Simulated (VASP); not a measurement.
# MgO (Fm-3m) in VASP: single point with LDA

Aim: the single point of MgO with LDA.

All numbers are computed with VASP 6.6.1; they aren't measurements. Logs are shortened: lines on timing, memory, paths and dates and some standing lists are left out, and cuts for length are marked.

### 1 The cell of the first run

The structure is cubic, space group Fm-3m (No. 225). The conventional cell has a = 4.249 Å, b = 4.249 Å, c = 4.249 Å, α = 90.00°, β = 90.00°, γ = 90.00°. Mg (site symmetry m-3m) has 6 O at 2.12 Å within 2.8 Å. O (site symmetry m-3m) has 6 Mg at 2.12 Å within 2.8 Å.

### 2 Single point, LDA

Contents of INCAR:

```
PREC = Accurate
ENCUT = 600
EDIFF = 1E-6
ISMEAR = 0
SIGMA = 0.02
LREAL = F
LASPH = T
NELM = 120
ALGO = Normal
ISIF = 2
LWAVE = F
LCHARG = F
GGA = CA
NBANDS = 11
GGA_COMPAT = F
```

Contents of KPOINTS:

```
regular mesh
0
Gamma
  10 10 10
```

Contents of POSCAR:

```
MgO
1.0
    0.0000000000      2.1245000000      2.1245000000
    2.1245000000      0.0000000000      2.1245000000
    2.1245000000      2.1245000000      0.0000000000
Mg O
1 1
Direct
    0.0000000000      0.0000000000      0.0000000000
    0.5000000000      0.5000000000      0.5000000000
```

Potentials or basis: VASP PAW LDA potentials, release 64 (Mg, O).

The run is started by

```console
cat potpaw_LDA.64/Mg/POTCAR potpaw_LDA.64/O/POTCAR > POTCAR
mpirun -np 1 vasp_std > vasp.out
```

OUTCAR:

```text
PREC = Accurate
   ENCUT = 600
   EDIFF = 1E-6
   ISMEAR = 0
   LREAL = F
   LASPH = T
   NELM = 120
   ISIF = 2
   GGA = CA

 ion  position               nearest neighbor table
   1  0.000  0.000  0.000-   2 2.12   2 2.12   2 2.12   2 2.12   2 2.12   2 2.12
   2  0.500  0.500  0.500-   1 2.12   1 2.12   1 2.12   1 2.12   1 2.12   1 2.12

  LATTYP: Found a face centered cubic cell.
 ALAT       =     4.2490000000

  Lattice vectors:

 A1 = (   0.0000000000,   2.1245000000,   2.1245000000)
 A2 = (   2.1245000000,   0.0000000000,   2.1245000000)
 A3 = (   2.1245000000,   2.1245000000,   0.0000000000)

Analysis of symmetry for initial positions (statically):
=====================================================================
 Subroutine PRICEL returns:
 Original cell was already a primitive cell.

 Routine SETGRP: Setting up the symmetry group for a
 face centered cubic supercell.

 Subroutine GETGRP returns: Found 48 space group operations
 (whereof 48 operations were pure point group operations)
 out of a pool of 48 trial point group operations.

The static configuration has the point symmetry O_h .

Analysis of symmetry for dynamics (positions and initial velocities):
=====================================================================
 Subroutine PRICEL returns:
 Original cell was already a primitive cell.

 Routine SETGRP: Setting up the symmetry group for a
 face centered cubic supercell.

 Subroutine GETGRP returns: Found 48 space group operations
 (whereof 48 operations were pure point group operations)
 out of a pool of 48 trial point group operations.

The dynamic configuration has the point symmetry O_h .

 Subroutine INISYM returns: Found 48 space group operations
 (whereof 48 operations are pure point group operations),
 and found     1 'primitive' translations

----------------------------------------------------------------------------------------

                                     Primitive cell

  volume of cell :      19.1779

  direct lattice vectors                    reciprocal lattice vectors
     0.000000000  2.124500000  2.124500000    -0.235349494  0.235349494  0.235349494
     2.124500000  0.000000000  2.124500000     0.235349494 -0.235349494  0.235349494
     2.124500000  2.124500000  0.000000000     0.235349494  0.235349494 -0.235349494

  length of vectors
     3.004496713  3.004496713  3.004496713     0.407637281  0.407637281  0.407637281

  position of ions in fractional coordinates (direct lattice)
     0.000000000  0.000000000  0.000000000
     0.500000000  0.500000000  0.500000000

  ion indices of the primitive-cell ions
   primitive index   ion index
                 1           1
                 2           2

----------------------------------------------------------------------------------------

 KPOINTS: regular mesh

Automatic generation of k-mesh.
 Grid dimensions read from file:
 generate k-points for:   10   10   10

 Generating k-lattice:

  Cartesian coordinates                     Fractional coordinates (reciprocal lattice)
    -0.023534949  0.023534949  0.023534949     0.100000000  0.000000000  0.000000000
     0.023534949 -0.023534949  0.023534949     0.000000000  0.100000000  0.000000000
     0.023534949  0.023534949 -0.023534949     0.000000000  0.000000000  0.100000000

  Length of vectors
     0.040763728  0.040763728  0.040763728

  Shift w.r.t. Gamma in fractional coordinates (k-lattice)
     0.000000000  0.000000000  0.000000000

 Subroutine IBZKPT returns following result:
 ===========================================

 Found     47 irreducible k-points:

 Following reciprocal coordinates:
            Coordinates               Weight
  0.000000  0.000000  0.000000      1.000000
  0.100000  0.000000  0.000000      8.000000
  0.200000  0.000000  0.000000      8.000000
  0.300000  0.000000  0.000000      8.000000
  0.400000  0.000000  0.000000      8.000000
  0.500000  0.000000  0.000000      4.000000
[... 16 lines left out ...]
  0.300000  0.300000  0.000000      6.000000
  0.400000  0.300000  0.000000     24.000000
 [... further k-points ...]
   k-points           NKPTS =     47   k-points in BZ     NKDIM =     47   number of bands    NBANDS=     11
   number of dos      NEDOS =    301   number of ions     NIONS =      2
   total plane-waves  NPLWV =  13824
   dimension x,y,z NGX =    24 NGY =   24 NGZ =   24
   dimension x,y,z NGXF=    48 NGYF=   48 NGZF=   48
   ions per type =               1   1
   NGX,Y,Z   is equivalent  to a cutoff of  13.28, 13.28, 13.28 a.u.
   NGXF,Y,Z  is equivalent  to a cutoff of  26.56, 26.56, 26.56 a.u.
 SYSTEM =  unknown system
   PREC   = accura    normal or accurate (medium, high low for compatibility)
   ISTART =      0    job   : 0-new  1-cont  2-samecut
   ICHARG =      2    charge: 1-file 2-atom 10-const
   ISPIN  =      1    spin polarized calculation?
   LNONCOLLINEAR =      F non collinear calculations
   LSORBIT =      F    spin-orbit coupling
   LASPH  =      T    aspherical Exc in radial PAW
   ENCUT  =  600.0 eV  44.10 Ry    6.64 a.u.   6.00  6.00  6.00*2*pi/ulx,y,z
   NELM   =    120;   NELMIN=  2; NELMDL= -5     # of ELM steps
   EDIFF  = 0.1E-05   stopping-criterion for ELM
   LREAL  =      F    real-space projection
   EDIFFG = 0.1E-04   stopping-criterion for IOM
   NSW    =      0    number of steps for IOM
   IBRION =     -1    ionic relax: 0-MD 1-quasi-New 2-CG
   NFREE  =      0    steps in history (QN), initial steepest desc. (CG)
   ISIF   =      2    stress and relaxation
   ISYM   =      2    0-nonsym 1-usesym 2-fastsym
   POTIM  = 0.5000    time-step for ionic-motion
   TEBEG  =    0.0;   TEEND  =   0.0 temperature during run
   PSTRESS=    0.0 pullay stress
   NELECT =       8.0000    total number of electrons
   NUPDOWN=      -1.0000    fix difference up-down
   EMIN   =  10.00;   EMAX   =-10.00  energy-range for DOS
   EFERMI =   0.00;   METHOD = LEGACY
   ISMEAR =     0;   SIGMA  =   0.02  broadening in eV -4-tet -1-fermi 0-gaus
   EFERMI_NEDOS =   21; number of points for ismear=-14 and -15
   IALGO  =     38    algorithm
   IMIX   =      4    mixing-type and parameters
     AMIX     =   0.40;   BMIX     =  1.00
     AMIX_MAG =   1.60;   BMIX_MAG =  1.00
  volume/ion in A,a.u.               =       9.59        64.71
  Fermi-wavevector in a.u.,A,eV,Ry     =   1.223221  2.311552 20.357968  1.496268
  Thomas-Fermi vector in A             =   2.358339
   LORBIT       =      0    0 simple, 1 ext, 2 COOP (PROOUT), +10 PAW based schemes
   GGA     = CA    functional components
   LHFCALC =     F    Hartree Fock is set to
   AEXX    =    0.0000 exact exchange contribution
   IVDW    =     0    specifies the selected vdW correction
   LEPSILON=     F    determine dielectric tensor
   LRPA    =     F    only Hartree local field effects (RPA)
 non-spin polarized calculation
 Gauss-broadening in eV      SIGMA  =   0.02
  energy-cutoff  :      600.00
  volume of cell :       19.18
 maximum number of plane-waves:       656
   NGX = 13   NGY = 13   NGZ = 13

 number of electron       8.0000004 magnetization

 Free energy of the ion-electron system (eV)
  ---------------------------------------------------
  ext. energy  EPLUGINS =         0.00000000
  ---------------------------------------------------
  free energy    TOTEN  =       -13.39875796 eV

  energy without entropy =      -13.39875796  energy(sigma->0) =      -13.39875796

 E-fermi :   2.8779     XC(G=0): -11.4659

 val. band max:        2.6822058667   @ k =   0.0000   0.0000   0.0000
 cond. band min:       7.0890741550   @ k =   0.0000   0.0000   0.0000
 fundamental gap:      4.4068682883
 Fermi energy:         2.8778695121

 k-point     1 :       0.0000    0.0000    0.0000
  band No.  band energies     occupation
      1     -14.1838      2.00000
      2       2.6822      2.00000
      3       2.6822      2.00000
      4       2.6822      2.00000
      5       7.0891      0.00000
      6      18.0673      0.00000
      7      18.0673      0.00000
      8      18.0673      0.00000
      9      22.0240      0.00000
     10      23.6351      0.00000
     11      23.6351      0.00000

 k-point     2 :       0.1000    0.0000    0.0000
  band No.  band energies     occupation
      1     -14.0785      2.00000
      2       2.0271      2.00000
      3       2.6166      2.00000
      4       2.6166      2.00000
      5       7.7170      0.00000
      6      16.8482      0.00000
      7      18.2963      0.00000
      8      18.2963      0.00000
      9      22.8402      0.00000
     10      22.8402      0.00000
     11      23.5890      0.00000

 k-point     3 :       0.2000    0.0000    0.0000
  band No.  band energies     occupation
      1     -13.7887      2.00000
      2       0.7149      2.00000
      3       2.4498      2.00000
      4       2.4498      2.00000
      5       8.8970      0.00000
      6      15.3458      0.00000
      7      18.7383      0.00000
      8      18.7383      0.00000
      9      22.1368      0.00000
     10      22.1368      0.00000
     11      24.1961      0.00000

 k-point     4 :       0.3000    0.0000    0.0000
  band No.  band energies     occupation
      1     -13.3966      2.00000
      2      -0.5921      2.00000
      3       2.2537      2.00000
      4       2.2537      2.00000
      5       9.8264      0.00000
      6      14.6253      0.00000
      7      18.7876      0.00000
      8      18.7876      0.00000
      9      22.5965      0.00000
     10      22.5965      0.00000
     11      23.5697      0.00000

 k-point     5 :       0.4000    0.0000    0.0000
  band No.  band energies     occupation
      1     -13.0443      2.00000
      2      -1.5476      2.00000
      3       2.1025      2.00000
      4       2.1025      2.00000
      5      10.1973      0.00000
      6      14.6523      0.00000
      7      18.5383      0.00000
      8      18.5383      0.00000
      9      23.0433      0.00000
     10      23.8188      0.00000
     11      23.8188      0.00000
[... 211 lines left out ...]
 k-point    21 :      -0.3000    0.2000    0.0000
  band No.  band energies     occupation
      1     -12.9653      2.00000
      2      -0.9624      2.00000
      3       0.8937      2.00000
      4       2.0456      2.00000
      5      11.5807      0.00000
      6      14.2227      0.00000
      7      16.2797      0.00000
      8      19.3796      0.00000
      9      22.4369      0.00000
     10      23.1474      0.00000
     11      26.9261      0.00000

 k-point    22 :      -0.2000    0.2000    0.0000
  band No.  band energies     occupation
      1     -13.2797      2.00000
      2      -0.3955      2.00000
      3       1.3588      2.00000
      4       2.2525      2.00000
      5      10.7550      0.00000
      6      14.2357      0.00000
      7      17.2037      0.00000
      8      19.8273      0.00000
      9      20.6947      0.00000
     10      23.4283      0.00000
     11      26.6760      0.00000

 k-point    23 :       0.3000    0.3000    0.0000
  band No.  band energies     occupation
      1     -13.1932      2.00000
      2      -0.4415      2.00000
      3       1.7541      2.00000
      4       1.7541      2.00000
      5      11.1208      0.00000
      6      12.8370      0.00000
      7      16.5288      0.00000
      8      19.9996      0.00000
      9      19.9996      0.00000
     10      26.2360      0.00000
     11      29.2155      0.00000

 k-point    24 :       0.4000    0.3000    0.0000
  band No.  band energies     occupation
      1     -12.9446      2.00000
      2      -0.8609      2.00000
      3       1.3911      2.00000
      4       1.6092      2.00000
      5      11.8232      0.00000
      6      12.5620      0.00000
      7      15.7344      0.00000
      8      20.2046      0.00000
      9      20.4114      0.00000
     10      26.9381      0.00000
     11      28.8576      0.00000

 [... further k-points ...]

------------------------ aborting loop because EDIFF is reached ----------------------------------------

  FORCE on cell =-STRESS in cart. coord.  units (eV):
  Direction    XX          YY          ZZ          XY          YZ          ZX
  --------------------------------------------------------------------------------------
  -------------------------------------------------------------------------------------
  Total       -1.3871472     -1.3871472     -1.3871472      0.0000000      0.0000000      0.0000000
  in kB     -115.8865192   -115.8865192   -115.8865192      0.0000000      0.0000000      0.0000000
  external PRESSURE =    -115.8865192 kB  Pullay stress =       0.0000000 kB

 VOLUME and BASIS-vectors are now :
 -----------------------------------------------------------------------------
  energy-cutoff  :      600.00
  volume of cell :       19.18
      direct lattice vectors                 reciprocal lattice vectors
     0.000000000  2.124500000  2.124500000    -0.235349494  0.235349494  0.235349494
     2.124500000  0.000000000  2.124500000     0.235349494 -0.235349494  0.235349494
     2.124500000  2.124500000  0.000000000     0.235349494  0.235349494 -0.235349494

 POSITION                                       TOTAL-FORCE (eV/Angst)
 -----------------------------------------------------------------------------------
      0.00000      0.00000      0.00000        -0.000000     -0.000000     -0.000000
      2.12450      2.12450      2.12450         0.000000      0.000000      0.000000
 -----------------------------------------------------------------------------------
    total drift:                               -0.000000     -0.000000      0.000000

  FREE ENERGIE OF THE ION-ELECTRON SYSTEM (eV)
  ---------------------------------------------------
  free  energy   TOTEN  =       -13.3987579640 eV

  energy  without entropy=      -13.3987579640  energy(sigma->0) =      -13.39875796
```

Run time: 7.6 s. Hardware: 1 thread of Intel Xeon 8481C, shared host; peak memory 0.13 GiB.

Results:

```yaml
Free_energy: -13.3988 eV
Pressure: -11.6 GPa
Band_gap_on_the_k_mesh: 4.41 eV
```

Levels at points of the mesh, in eV from the valence-band top:
```
           k point  band 1  band 2  band 3  band 4  band 5  band 6  band 7  band 8  band 9
(0.00, 0.00, 0.00)  -16.87    0.00    0.00    0.00    4.41   15.39   15.39   15.39   19.34
(0.50, 0.00, 0.00)  -15.58   -4.58   -0.64   -0.64    7.57   12.11   15.74   15.74   20.18
(0.50, 0.50, 0.00)  -15.32   -4.04   -1.34   -1.34    8.87    9.42   12.62   18.24   18.24
```

Caveat: the cell stands under tension.
